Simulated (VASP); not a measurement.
Write the native input for VASP 6.6.1 that does the following.

| Item | Value |
| --- | --- |
| Task | single point |
| Functional | PBE |
| Potentials or basis | VASP PAW PBE potentials, release 64 (Co, Sb, H) |
| Cutoff | 600 eV |
| k mesh | 5 × 5 × 3 |
| Occupations | gaussian, width 0.2 eV |
| Spin | collinear spin, ferromagnetic start |
| Starting moments | [3.0, 0.0, 0.0, 0.0, 0.0, 0.0] μB |
| Dipole correction | no |
| Further INCAR settings | ALGO = Normal; EDIFF = 1e-06; NBANDS = 22 |

The structure of CoSbH4 lies in POSCAR:

```
CoSbH4
1.0
    4.3389898154      0.0000000000      0.0000000000
   -2.1694949077      3.7576754069      0.0000000000
    0.0000000000      0.0000000000      4.5083685508
Co Sb H
1 1 4
Direct
    0.3333333333      0.6666666667      0.0000000000
    0.6666666667      0.3333333333      0.0000000000
    0.6666666667      0.3333333333      0.5885161982
    0.6666666667      0.3333333333      0.4114838018
    0.0000000000      0.0000000000      0.5000000000
    0.3333333333      0.6666666667      0.5000000000
```

The cell was generated, and may not be a known phase.

These files were run (other wordings do the same):

INCAR

```
SYSTEM = CoSbH4
PREC     = Accurate       ! precision mode
ENCUT    = 600            ! plane-wave cutoff, eV
EDIFF    = 1E-6           ! SCF threshold, eV
ISMEAR   = 0              ! smearing method
SIGMA    = 0.2            ! smearing width, eV
LREAL    = .False.        ! projectors in reciprocal space
LASPH    = .True.         ! aspherical terms in the spheres
NELM     = 200            ! most SCF steps
ALGO     = Normal         ! electronic algorithm
ISIF     = 2              ! what is computed and relaxed
LWAVE    = .False.        ! write WAVECAR
LCHARG   = .False.        ! write CHGCAR
ISPIN    = 2              ! spin polarisation
MAGMOM   = 3 0 0 0 0 0    ! initial moments
LORBIT   = 11             ! projections on sites
LMAXMIX  = 4              ! l up to which the mixer works
GGA      = PE             ! functional
NBANDS   = 22             ! bands
GGA_COMPAT= .False.
```

KPOINTS

```
Automatic mesh
0
Gamma
  5 5 3
  0 0 0
```

Potentials or basis: VASP PAW PBE potentials, release 64 (Co, Sb, H).

The run is started by

```bash
$ cat potpaw_PBE.64/Co/POTCAR potpaw_PBE.64/Sb/POTCAR potpaw_PBE.64/H/POTCAR > POTCAR
$ mpirun -np 1 vasp_std > vasp.out
```

It gave:

```yaml
Pressure: -0.2 GPa
Largest_force: 0.040 eV/Å
Net_moment: 2.15 μB per cell
Site_moments: Co +1.48; Sb -0.02; H +0.00, +0.28, -0.02 (each value once) μB
Valence_electrons_inside_the_program's_atomic_spheres: Co 8.00; Sb 2.48; H 0.64, 0.37, 0.42 (each value once)
```

Caveat: the k points lie up to 0.46 Å⁻¹ apart; a cell with one magnetic atom can't hold antiferromagnetic order, which such compounds often take.

Wall time 64 s on 1 thread of Intel Xeon 8481C, with other jobs on the host, peak memory 0.25 GiB.
